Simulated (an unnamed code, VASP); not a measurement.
## CdGa2O2 in VASP and in the unnamed code

The input INCAR:

```
SYSTEM = CdGa2O2
ALGO     = Normal         ! electronic algorithm
EDIFF    = 1E-7           ! SCF threshold, eV
EDIFFG   = -0.08          ! ionic threshold
ENCUT    = 600            ! plane-wave cutoff, eV
GGA      = PE             ! functional
GGA_COMPAT= .FALSE.      
IBRION   = 2              ! ionic algorithm
ISIF     = 3              ! what is computed and relaxed
ISMEAR   = 0              ! smearing method
LASPH    = .TRUE.         ! aspherical terms in the spheres
LCHARG   = .FALSE.        ! write CHGCAR
LREAL    = .FALSE.        ! projectors in reciprocal space
LWAVE    = .FALSE.        ! write WAVECAR
NELM     = 120            ! most SCF steps
NELMIN   = 4            
NSW      = 36             ! ionic steps
PREC     = Accurate       ! precision mode
SIGMA    = 0.15           ! smearing width, eV
```

File KPOINTS:

```
k-points
0
G
  4 4 2
  0 0 0
```

Contents of POSCAR:

```
CdGa2O2
1.0
    3.3500000000      0.0000000000      0.0000000000
   -1.6750000000      2.9011851000      0.0000000000
    0.0000000000      0.0000000000      7.7700000000
Cd Ga O
1 2 2
Direct
    0.0000000000      0.0000000000      0.0000000000
    0.3333333300      0.6666666700      0.6700000000
    0.6666666700      0.3333333300      0.3300000000
    0.6666666700      0.3333333300      0.8300000000
    0.3333333300      0.6666666700      0.1700000000
```

Input for the unnamed code:

```yaml
crystal:
  lattice:
    - [3.35, 0.0, 0.0]
    - [-1.675, 2.9011851, 0.0]
    - [0.0, 0.0, 7.77]
  atoms:
    - { symbol: Cd, position: [0.0, 0.0, 0.0] }
    - { symbol: Ga, position: [0.33333333, 0.66666667, 0.67] }
    - { symbol: Ga, position: [0.66666667, 0.33333333, 0.33] }
    - { symbol: O, position: [0.66666667, 0.33333333, 0.83] }
    - { symbol: O, position: [0.33333333, 0.66666667, 0.17] }
basis:
  ecutwfc: 420
kpoints:
  mp_grid: { grid: [4, 4, 2] }
hamiltonian:
  xc: pbe
scf:
  occupations: { method: gaussian, width: 0.15 }
  lower_state_search: "off"
output:
  forces: true
  stress: true
  eigenvalues: true
relax:
  adjacent_minimum: "off"
  f_tol: 0.08
  max_steps: 16
  cell: { stress_tol: 0.8 }
```

Alike in both runs: task relaxation of cell and atoms; functional PBE; k mesh 4 × 4 × 2; occupations gaussian, width 0.15 eV; no spin polarisation.

```csv
,VASP,unnamed code
version,VASP 6.6.1,unnamed code
potentials or method,"VASP PAW PBE potentials, release 64 (Cd, Ga_d, O)","scalar-relativistic, plane waves, PAW"
plane-wave cutoff (eV),600,420
valence electrons in the cell,50,58
```

The unnamed code gave:

| Property | Result |
| --- | --- |
| gap on the k mesh at the Fermi level, each at its own relaxed structure (eV) | none |
| relaxed volume (Å³/atom) | 15.23 |
| relaxed length of the cell vector where the two differ most in proportion (Å) | 8.138 |

**Question.** Estimate VASP's values.

**Answer.** gap on the k mesh at the Fermi level, each at its own relaxed structure (eV): none; relaxed volume (Å³/atom): 15.33; relaxed length of the cell vector where the two differ most in proportion (Å): 8.322.

A gap of «none» marks a metal or a gap that the smearing closes. VASP's potentials hold 50 valence electrons a cell and the unnamed code's 58, so a difference there can come from the potentials and not from the codes.

The k mesh is coarse, so the values compare programs but aren't converged.

How long it took:

- unnamed code: 8.1 s of wall time on 1 thread of an Arm Neoverse V2, started by `dft run input.yaml --threads 1 --pin off --max-ram 2560MiB --backend cpu --events-out ev --progress --plain --runs-dir out`.

Each time is that of a single run on a shared host, so it is rough. The unnamed code's time covers its whole relaxation, of 5 steps. The unnamed code was a development build.
